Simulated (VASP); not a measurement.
Be: single point with PBE

The system is Be.

```xyz
2
Lattice="2.2403 0.0000 0.0000 -1.1202 1.9402 0.0000 0.0000 0.0000 3.5360" Properties=species:S:1:pos:R:3 pbc="T T T"
Be    0.0000    1.2935    0.8840
Be    1.1202    0.6467    2.6520
```

| Item | Value |
| --- | --- |
| Program | VASP 6.6.1 |
| Task | single point |
| Functional | PBE |
| Potentials or basis | VASP PAW PBE potentials, release 64 (Be) |
| Cutoff | 600 eV |
| k mesh | 21 × 21 × 12 |
| Occupations | gaussian, width 0.1 eV |
| Spin | no spin polarisation |
| Dipole correction | no |
| Further INCAR settings | ALGO = Normal; EDIFF = 1e-06; NBANDS = 9 |

* Pressure: 3.8 GPa
* Band gap on the k mesh: zero (bands 2 and 3 overlap by 2.11 eV)

Levels at points of the mesh, in eV from the Fermi level:
```
           k point  band 1  band 2  band 3  band 4  band 5  band 6  band 7
(0.00, 0.00, 0.00)  -11.55   -4.61    1.12   16.36   16.36   19.25   19.25
(0.00, 0.00, 0.50)   -9.37   -9.37   10.83   10.83   18.04   18.04   18.04
```

Wall time 27 s on 1 thread of Intel Xeon 8481C (shared host), peak memory 0.16 GiB.

Caveat: the cell stands under pressure.
